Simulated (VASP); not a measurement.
# TiC18 in VASP: notebook

The runs below take TiC18 through single point, relaxation of the atoms, with PBE.

All numbers are computed with VASP 6.6.1; they aren't measurements. Logs are shortened: lines on timing, memory, paths and dates and some standing lists are left out, and cuts for length are marked.

### 1 The cell of the first run

The cell holds a slab with vacuum, 19 atoms: a = 7.398 Å, b = 7.398 Å, c = 11.000 Å, α = 90.00°, β = 90.00°, γ = 120.00°.

### 2 Single point, PBE, collinear spin

INCAR

```
SYSTEM = TiC18
ALGO     = Normal         ! electronic algorithm
AMIX     = 0.1          
AMIX_MAG = 0.4          
BMIX     = 1E-4         
BMIX_MAG = 1E-4         
EDIFF    = 1E-6           ! SCF threshold, eV
ENCUT    = 640            ! plane-wave cutoff, eV
GGA      = PE             ! functional
GGA_COMPAT= .FALSE.      
ISIF     = 2              ! what is computed and relaxed
ISMEAR   = -1             ! smearing method
ISPIN    = 2              ! spin polarisation
LASPH    = .TRUE.         ! aspherical terms in the spheres
LCHARG   = .TRUE.         ! write CHGCAR
LELF     = .TRUE.         ! ELF
LMAXMIX  = 4              ! l up to which the mixer works
LORBIT   = 11             ! projections on sites
LREAL    = .FALSE.        ! projectors in reciprocal space
LVHAR    = .TRUE.       
LWAVE    = .FALSE.        ! write WAVECAR
MAGMOM   = 0 0 0 0 0 0 0 0 0 0 0 0 0 0 0 0 0 0 1.52 ! initial moments
NBANDS   = 61             ! bands
NELM     = 300            ! most SCF steps
NELMDL   = -8           
PREC     = Accurate       ! precision mode
SIGMA    = 0.05           ! smearing width, eV
```

KPOINTS

```
k-points
0
G
  2 2 1
  0 0 0
```

POSCAR

```
TiC18
1.0
    7.3980000000      0.0000000000      0.0000000000
   -3.6990000000      6.4068560000      0.0000000000
    0.0000000000      0.0000000000     11.0000000000
C Ti
18 1
Direct
   -0.0019557830     -0.0008704738      0.0924162727
    0.2209113772      0.1105618731      0.0902321818
    0.0001782798      0.3339623990      0.0922498182
    0.2211893135      0.4454197191      0.0924123636
    0.0001782926      0.6664309296      0.0922524545
    0.2211892924      0.7759838835      0.0924289091
    0.3326240835     -0.0011492376      0.0902566364
    0.5560470743      0.1105626535      0.0902731818
    0.3326234453      0.3339862797      0.0902242727
    0.5560477097      0.4456980148      0.0902408182
    0.3326467196      0.6664307735      0.0922490909
    0.5560221418      0.7781186279      0.0922517273
    0.6674799115     -0.0008709420      0.0924374545
    0.8884905035      0.1105868463      0.0922510909
    0.6677587675      0.3339854993      0.0902651818
    0.8906253982      0.4454200313      0.0924334545
    0.6674796832      0.6685652058      0.0924207273
    0.8884907248      0.7781187840      0.0922483636
    0.4442515589      1.2223138775      0.2568197273
```

Potentials or basis: VASP PAW PBE potentials, release 64 (C, Ti_sv).

Command:

```console
$ cat potpaw_PBE.64/C/POTCAR potpaw_PBE.64/Ti_sv/POTCAR > POTCAR
$ mpirun -np 4 vasp_std > vasp.out
```

OUTCAR:

```text
SYSTEM = TiC18
   AMIX = 0.1
   AMIX_MAG = 0.4
   EDIFF = 1E-6
   ENCUT = 640
   GGA = PE
   ISIF = 2
   ISMEAR = -1
   ISPIN = 2
   LASPH = .TRUE.
   LORBIT = 11
   LREAL = .FALSE.
   NELM = 300
   NELMDL = -8
   PREC = Accurate

 ion  position               nearest neighbor table
   1  0.998  0.999  0.092-  18 1.42  14 1.42   2 1.43
   2  0.221  0.111  0.090-   1 1.43   7 1.43   9 1.43  19 2.32
   3  0.000  0.334  0.092-  16 1.42   4 1.42  14 1.43
   4  0.221  0.445  0.092-   3 1.42  11 1.42   9 1.43
   5  0.000  0.666  0.092-  16 1.42   6 1.42  18 1.43
   6  0.221  0.776  0.092-  11 1.42   5 1.42   7 1.43
   7  0.333  0.999  0.090-   6 1.43   8 1.43   2 1.43  19 2.33
   8  0.556  0.111  0.090-  13 1.43  15 1.43   7 1.43  19 2.33
   9  0.333  0.334  0.090-   4 1.43  10 1.43   2 1.43  19 2.32
  10  0.556  0.446  0.090-  17 1.43  15 1.43   9 1.43  19 2.33
  11  0.333  0.666  0.092-   6 1.42   4 1.42  12 1.43
  12  0.556  0.778  0.092-  13 1.42  17 1.42  11 1.43
  13  0.667  0.999  0.092-  12 1.42  14 1.42   8 1.43
  14  0.888  0.111  0.092-  13 1.42   1 1.42   3 1.43
  15  0.668  0.334  0.090-  16 1.43   8 1.43  10 1.43  19 2.33
  16  0.891  0.445  0.092-   3 1.42   5 1.42  15 1.43
  17  0.667  0.669  0.092-  12 1.42  18 1.42  10 1.43
  18  0.888  0.778  0.092-   1 1.42  17 1.42   5 1.43
  19  0.444  0.222  0.257-   9 2.32   2 2.32  10 2.33   7 2.33  15 2.33   8 2.33

  LATTYP: Found a hexagonal cell.
 ALAT       =     7.3980000000
 C/A-ratio  =     1.4868883482

  Lattice vectors:

 A1 = (   7.3980000000,   0.0000000000,   0.0000000000)
 A2 = (  -3.6990000000,   6.4068560000,   0.0000000000)
 A3 = (   0.0000000000,   0.0000000000,  11.0000000000)

Analysis of symmetry for initial positions (statically):
=====================================================================
 Subroutine PRICEL returns:
 Original cell was already a primitive cell.

 Routine SETGRP: Setting up the symmetry group for a
 hexagonal supercell.

 Subroutine GETGRP returns: Found  1 space group operations
 (whereof  1 operations were pure point group operations)
 out of a pool of 24 trial point group operations.

The static configuration has the point symmetry C_1 .

Analysis of symmetry for dynamics (positions and initial velocities):
=====================================================================
 Subroutine PRICEL returns:
 Original cell was already a primitive cell.

 Routine SETGRP: Setting up the symmetry group for a
 hexagonal supercell.

[... 172 lines left out ...]
  ---------------------------------------------------
  ext. energy  EPLUGINS =         0.00000000
  ---------------------------------------------------
  free energy    TOTEN  =      -170.51038899 eV

  energy without entropy =     -170.47977318  energy(sigma->0) =     -170.49508108

 E-fermi :  -0.1827     XC(G=0):  -4.4624

 val. band max:       -0.2997792055   @ k =   0.0000   0.0000   0.0000
 cond. band min:      -0.1536563758   @ k =   0.0000   0.5000   0.0000
 fundamental gap:      0.1461228297
 Fermi energy:        -0.1827052035

 spin component 1

 k-point     1 :       0.0000    0.0000    0.0000
  band No.  band energies     occupation
      1     -57.9085      1.00000
      2     -34.4212      1.00000
      3     -34.2369      1.00000
      4     -34.2369      1.00000
      5     -20.4137      1.00000
      6     -18.0306      1.00000
[... 217 lines left out ...]
     53       3.4317      0.00000
     54       3.6063      0.00000
 Fermi energy:        -0.1827052035

 spin component 2

 k-point     1 :       0.0000    0.0000    0.0000
  band No.  band energies     occupation
      1     -56.2577      1.00000
      2     -32.8679      1.00000
      3     -32.5244      1.00000
      4     -32.5244      1.00000
      5     -20.3796      1.00000
      6     -17.9707      1.00000
[... 217 lines left out ...]
     53       3.8113      0.00000
     54       4.2507      0.00000
 [bands above 54 left out]

------------------------ aborting loop because EDIFF is reached ----------------------------------------

  FORCE on cell =-STRESS in cart. coord.  units (eV):
  Direction    XX          YY          ZZ          XY          YZ          ZX
  --------------------------------------------------------------------------------------
  -------------------------------------------------------------------------------------
  Total        5.3561764      5.3560658     -0.4083260      0.0000786     -0.0010573      0.0030878
  in kB       16.4593801     16.4590403     -1.2547742      0.0002415     -0.0032491      0.0094886
  external PRESSURE =      10.5545487 kB  Pullay stress =       0.0000000 kB

 VOLUME and BASIS-vectors are now :
 -----------------------------------------------------------------------------
  energy-cutoff  :      640.00
  volume of cell :      521.38
      direct lattice vectors                 reciprocal lattice vectors
     7.398000000  0.000000000  0.000000000     0.135171668  0.078041398  0.000000000
    -3.699000000  6.406856000  0.000000000     0.000000000  0.156082796  0.000000000
     0.000000000  0.000000000 11.000000000     0.000000000  0.000000000  0.090909091

 POSITION                                       TOTAL-FORCE (eV/Angst)
 -----------------------------------------------------------------------------------
      3.68775      6.40128      1.01658         0.005486      0.003163     -0.001431
      1.22533      0.70835      0.99255        -0.008466     -0.004665     -0.005013
     -1.23401      2.13965      1.01475         0.000064     -0.010055      0.000393
     -0.01125      2.85374      1.01654         0.005597     -0.003178     -0.001463
     -2.46381      4.26973      1.01478        -0.008612      0.005008      0.000311
     -1.23401      4.97162      1.01672        -0.000026      0.006430     -0.001368
[... 11 lines left out ...]
      3.69479      4.98529      1.01473         0.008653     -0.005110      0.000430
      2.46423      1.42433      2.82502         0.001628     -0.000611      0.037450
 -----------------------------------------------------------------------------------
    total drift:                               -0.000034     -0.000059      0.000093

  FREE ENERGIE OF THE ION-ELECTRON SYSTEM (eV)
  ---------------------------------------------------
  free  energy   TOTEN  =      -170.5103889871 eV

  energy  without entropy=     -170.4797731752  energy(sigma->0) =     -170.49508108

 total charge

# of ion       s       p       d       tot
------------------------------------------
    1        0.861   1.797   0.000   2.658
    2        0.855   1.801   0.000   2.656
    3        0.860   1.798   0.000   2.658
    4        0.861   1.797   0.000   2.658
    5        0.860   1.798   0.000   2.658
    6        0.861   1.797   0.000   2.658
[... 11 lines left out ...]
   18        0.860   1.798   0.000   2.658
   19        2.130   6.022   2.162  10.314
--------------------------------------------------
tot         17.585  38.397   2.162  58.144

 magnetization (x)

# of ion       s       p       d       tot
------------------------------------------
    1        0.000  -0.001   0.000  -0.001
    2        0.000   0.012   0.000   0.012
    3        0.001   0.009   0.000   0.010
    4        0.000  -0.001   0.000  -0.001
    5        0.001   0.009   0.000   0.010
    6        0.000  -0.001   0.000  -0.001
[... 11 lines left out ...]
   18        0.001   0.009   0.000   0.010
   19        0.068   0.021   1.700   1.788
--------------------------------------------------
tot          0.076   0.138   1.700   1.914
```

OSZICAR:

```text
N       E                     dE             d eps       ncg     rms          rms(c)
DAV:   1     0.755608447872E+03    0.75561E+03   -0.38951E+04  1080   0.126E+03
DAV:   2    -0.758508320840E+02   -0.83146E+03   -0.79185E+03  1392   0.295E+02
[... 49 lines left out ...]
DAV:  52    -0.170510382102E+03    0.17678E-05   -0.54232E-06   928   0.677E-03    0.249E-02
DAV:  53    -0.170510384436E+03   -0.23341E-05   -0.20100E-06   848   0.527E-03    0.163E-02
DAV:  54    -0.170510382052E+03    0.23834E-05   -0.47534E-06  1000   0.798E-03    0.584E-03
DAV:  55    -0.170510384382E+03   -0.23293E-05   -0.60221E-07   768   0.294E-03    0.521E-03
DAV:  56    -0.170510388463E+03   -0.40811E-05   -0.19262E-06   824   0.453E-03    0.180E-03
DAV:  57    -0.170510388987E+03   -0.52434E-06   -0.20462E-07   800   0.151E-03
   1 F= -.17051039E+03 E0= -.17049508E+03  d E =-.306158E-01  mag=     2.9898
```

stdout:

```text
POSCAR found type information on POSCAR C Ti
 POSCAR found :  2 types and      19 ions
 scaLAPACK will be used
 -----------------------------------------------------------------------------
|                                                                             |
|                                                                             |
|     You have a (more or less) 'large supercell' and for larger cells it     |
[... 23 lines left out ...]
 -----------------------------------------------------------------------------

 POSCAR, INCAR and KPOINTS ok, starting setup
 FFT: planning ... GRIDC
 FFT: planning ... GRID_SOFT
 FFT: planning ... GRID
 WAVECAR not read
 entering main loop
```

Run time: 20 min. Hardware: 4 MPI ranks of Intel Xeon Platinum 8488C (Sapphire Rapids), shared host; peak memory 0.43 GiB.

Results:

- Free energy: -170.5104 eV
- Largest force: 0.037 eV/Å
- Net moment: 2.99 μB per cell
- Site moments: C -0.00, +0.01 (each value once); Ti +1.79 μB
- Valence electrons inside the program's atomic spheres: C 2.66; Ti 10.31

Forces on the atoms (eV/Å):
```
C    0.005  0.003 -0.001
C   -0.008 -0.005 -0.005
C    0.000 -0.010  0.000
C    0.006 -0.003 -0.001
C   -0.009  0.005  0.000
C    0.000  0.006 -0.001
C    0.000 -0.009 -0.005
C    0.008 -0.005 -0.006
C   -0.009  0.005 -0.005
C    0.000  0.010 -0.005
C    0.009  0.005  0.000
C   -0.009 -0.005  0.000
C   -0.006  0.003 -0.001
C    0.000  0.010  0.000
C    0.008  0.005 -0.005
C   -0.006 -0.003 -0.001
C    0.000 -0.006 -0.001
C    0.009 -0.005  0.000
Ti   0.002 -0.001  0.037
```

Caveat: the k points lie up to 0.49 Å⁻¹ apart; there is no dipole correction, which matters where the two faces differ.

### 3 Relaxation of the atoms, PBE, collinear spin

INCAR

```
ALGO = Normal
EDIFF = 1E-7
EDIFFG = -0.03
ENCUT = 520
GGA = PE
IBRION = 2
ISIF = 2
ISMEAR = -1
ISPIN = 2
LASPH = True
LCHARG = False
LMAXMIX = 4
LORBIT = 11
LREAL = Auto
LWAVE = False
MAGMOM = 0 0 0 0 0 0 0 0 0 0 0 0 0 0 0 0 0 0 1
NELM = 150
NSW = 80
PREC = Accurate
SIGMA = 0.05
```

KPOINTS

```
k-points
0
Gamma
  2 2 1
```

POSCAR

```
TiC18
1.0
    7.3980000000      0.0000000000      0.0000000000
   -3.6990000000      6.4068560000      0.0000000000
    0.0000000000      0.0000000000     11.0000000000
C Ti
18 1
Direct
    0.0000000000      0.0000000000      0.0909091000
    0.2222222000      0.1111111000      0.0909091000
    0.0000000000      0.3333333000      0.0909091000
    0.2222222000      0.4444444000      0.0909091000
    0.0000000000      0.6666667000      0.0909091000
    0.2222222000      0.7777778000      0.0909091000
    0.3333333000      0.0000000000      0.0909091000
    0.5555556000      0.1111111000      0.0909091000
    0.3333333000      0.3333333000      0.0909091000
    0.5555556000      0.4444444000      0.0909091000
    0.3333333000      0.6666667000      0.0909091000
    0.5555556000      0.7777778000      0.0909091000
    0.6666667000      0.0000000000      0.0909091000
    0.8888889000      0.1111111000      0.0909091000
    0.6666667000      0.3333333000      0.0909091000
    0.8888889000      0.4444444000      0.0909091000
    0.6666667000      0.6666667000      0.0909091000
    0.8888889000      0.7777778000      0.0909091000
    0.1089452000      0.8899217000      0.2700000000
```

Potentials or basis: VASP PAW PBE potentials, release 64 (C, Ti_sv).

Command:

```console
$ cat potpaw_PBE.64/C/POTCAR potpaw_PBE.64/Ti_sv/POTCAR > POTCAR
$ mpirun -np 4 vasp_std > vasp.out
```

OUTCAR:

```text
EDIFF = 1E-7
   EDIFFG = -0.03
   ENCUT = 520
   GGA = PE
   IBRION = 2
   ISIF = 2
   ISMEAR = -1
   ISPIN = 2
   LASPH = True
   LORBIT = 11
   LREAL = Auto
   NELM = 150
   NSW = 80
   PREC = Accurate

 ion  position               nearest neighbor table
   1  0.000  0.000  0.091-   2 1.42  14 1.42  18 1.42  19 2.42
   2  0.222  0.111  0.091-   1 1.42   7 1.42   9 1.42  19 2.43
   3  0.000  0.333  0.091-   4 1.42  16 1.42  14 1.42
   4  0.222  0.444  0.091-   3 1.42   9 1.42  11 1.42
   5  0.000  0.667  0.091-   6 1.42  18 1.42  16 1.42  19 2.43
   6  0.222  0.778  0.091-   5 1.42  11 1.42   7 1.42  19 2.44
[... 977 lines left out ...]
  Direction    XX          YY          ZZ          XY          YZ          ZX
  --------------------------------------------------------------------------------------
  -------------------------------------------------------------------------------------
  Total        5.9947005      5.9853436     -0.1646489      0.0022169     -0.0039563      0.0036527
  in kB       18.4215471     18.3927934     -0.5059616      0.0068125     -0.0121577      0.0112245
  external PRESSURE =      12.1027930 kB  Pullay stress =       0.0000000 kB
[... 34 lines left out ...]
  FREE ENERGIE OF THE ION-ELECTRON SYSTEM (eV)
  ---------------------------------------------------
  free  energy   TOTEN  =      -170.4401022308 eV

  energy  without entropy=     -170.4096294682  energy(sigma->0) =     -170.42486585

 reached required accuracy - stopping structural energy minimisation

 total charge

# of ion       s       p       d       tot
------------------------------------------
    1        0.857   1.799   0.000   2.656
    2        0.857   1.799   0.000   2.656
    3        0.862   1.796   0.000   2.658
    4        0.862   1.797   0.000   2.658
    5        0.857   1.799   0.000   2.656
    6        0.857   1.799   0.000   2.656
[... 11 lines left out ...]
   18        0.857   1.799   0.000   2.655
   19        2.130   6.021   2.159  10.310
--------------------------------------------------
tot         17.617  38.369   2.159  58.145

 magnetization (x)

# of ion       s       p       d       tot
------------------------------------------
    1       -0.000  -0.012   0.000  -0.012
    2       -0.000  -0.012   0.000  -0.012
    3       -0.000  -0.009   0.000  -0.009
    4       -0.000  -0.009   0.000  -0.009
    5       -0.000  -0.012   0.000  -0.012
    6       -0.000  -0.012   0.000  -0.012
[... 11 lines left out ...]
   18       -0.000  -0.012   0.000  -0.012
   19       -0.068  -0.021  -1.703  -1.793
--------------------------------------------------
tot         -0.076  -0.135  -1.703  -1.915
```

Wall time 63 min (4 MPI ranks of Intel Xeon Platinum 8259CL at 2.50GHz (Skylake/Cascade Lake), shared host); peak memory 0.35 GiB.

What came out:

| Property | Result |
| --- | --- |
| Free energy | -170.4401 eV |
| Energy gained by relaxing | 41.3 meV/atom |
| Ionic steps | 26 |
| Largest force after relaxing | 0.028 eV/Å |
| Net moment | -2.99 μB per cell |
| Site moments | C -0.01, +0.00 (each value once); Ti -1.79 μB |
| Valence electrons inside the program's atomic spheres | C 2.66, 2.65 (each value once); Ti 10.31 |

Forces on the atoms (eV/Å):
```
C   -0.014 -0.012 -0.009
C    0.006  0.006 -0.010
C    0.008  0.007  0.013
C   -0.010 -0.017  0.010
C   -0.002 -0.007 -0.012
C   -0.003  0.018 -0.012
C    0.024 -0.007 -0.013
C   -0.019  0.003 -0.003
C   -0.001  0.012  0.003
C    0.000 -0.005  0.012
C   -0.016 -0.008 -0.004
C    0.012  0.016  0.013
C   -0.003  0.000  0.013
C   -0.001  0.013  0.003
C    0.003 -0.001  0.012
C    0.005 -0.013  0.000
C    0.017 -0.008  0.003
C   -0.012  0.009 -0.009
Ti   0.005 -0.004 -0.012
```

The path:
```csv
step,energy change (eV),largest force (eV/Å),pressure (GPa)
1,0.0000,1.4291,0.69
2,-0.0742,1.2357,0.90
3,-0.0837,1.2904,0.82
4,-0.1518,1.0269,0.96
5,-0.6543,1.0081,1.63
6,-0.7524,0.4398,1.30
7,-0.7591,0.4043,1.25
8,-0.7619,0.4298,1.20
9,-0.7766,0.2153,1.19
10,-0.7766,0.2162,1.19
11,-0.7786,0.0927,1.19
12,-0.7787,0.0659,1.19
13,-0.7793,0.0621,1.19
14,-0.7797,0.1311,1.20
15,-0.7799,0.1273,1.20
16,-0.7805,0.1181,1.20
17,-0.7813,0.1044,1.20
18,-0.7821,0.1036,1.20
19,-0.7827,0.0715,1.20
20,-0.7830,0.0681,1.20
21,-0.7834,0.0543,1.20
22,-0.7837,0.0384,1.20
23,-0.7838,0.0355,1.20
24,-0.7838,0.0329,1.20
25,-0.7839,0.0333,1.20
26,-0.7840,0.0280,1.21
```

Final structure:
```
C Ti
1.0
     7.39800    0.00000    0.00000
    -3.69900    6.40686    0.00000
     0.00000    0.00000   11.00000
C Ti
18 1
Direct
  0.99934 0.00066 0.09053
  0.22271 0.11236 0.09062
  0.99932 0.33309 0.09187
  0.22271 0.44483 0.09190
  0.99934 0.66553 0.09074
  0.22273 0.77717 0.09081
  0.33439 0.00063 0.09078
  0.55731 0.11206 0.09229
  0.33412 0.33521 0.09213
  0.55516 0.44480 0.09180
  0.33419 0.66581 0.09231
  0.55510 0.77724 0.09189
  0.66684 0.00058 0.09189
  0.88787 0.11203 0.09213
  0.66683 0.33312 0.09191
  0.88787 0.44269 0.09225
  0.66469 0.66583 0.09211
  0.88760 0.77720 0.09060
  0.11083 0.88908 0.25780
```

Caveat: the k points lie up to 0.49 Å⁻¹ apart; there is no dipole correction, which matters where the two faces differ.
